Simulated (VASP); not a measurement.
Write the native input for VASP 6.6.1 that does the following.

```
Task                   : single point
Functional             : PBE
Potentials or basis    : VASP PAW PBE potentials, release 64 (Ti_sv, C)
Cutoff                 : 600 eV
k mesh                 : 16 × 16 × 16
Occupations            : gaussian, width 0.1 eV
Spin                   : no spin polarisation
Dipole correction      : no
Further INCAR settings : ALGO = Normal; EDIFF = 1e-06; NBANDS = 15
```

The structure of TiC lies in POSCAR:

```
TiC
1.0
    0.0000000000      2.1664285092      2.1664285092
    2.1664285092      0.0000000000      2.1664285092
    2.1664285092      2.1664285092      0.0000000000
Ti C
1 1
Direct
    0.0000000000      0.0000000000      0.0000000000
    0.5000000000      0.5000000000      0.5000000000
```

The input as run:

INCAR

```
SYSTEM = TiC
ALGO     = Normal         ! electronic algorithm
EDIFF    = 1E-6           ! SCF threshold, eV
ENCUT    = 600            ! plane-wave cutoff, eV
GGA      = PE             ! functional
GGA_COMPAT= .FALSE.      
ISIF     = 2              ! what is computed and relaxed
ISMEAR   = 0              ! smearing method
LASPH    = .TRUE.         ! aspherical terms in the spheres
LCHARG   = .TRUE.         ! write CHGCAR
LELF     = .TRUE.         ! ELF
LREAL    = .FALSE.        ! projectors in reciprocal space
LVHAR    = .TRUE.       
LWAVE    = .FALSE.        ! write WAVECAR
NBANDS   = 15             ! bands
NELM     = 120            ! most SCF steps
PREC     = Accurate       ! precision mode
SIGMA    = 0.1            ! smearing width, eV
```

KPOINTS

```
k-points
0
G
  16 16 16
  0 0 0
```

Potentials or basis: VASP PAW PBE potentials, release 64 (Ti_sv, C).

Run with:

```sh
$ cat potpaw_PBE.64/Ti_sv/POTCAR potpaw_PBE.64/C/POTCAR > POTCAR
$ mpirun -np 1 vasp_std > vasp.out
```

Results of the run:

* Pressure: 0.1 GPa
* Band gap on the k mesh: zero (bands 8 and 9 overlap by 1.10 eV)

It took 28 s on 1 thread of Intel Xeon 8481C, with other jobs on the host, peak memory 0.18 GiB.
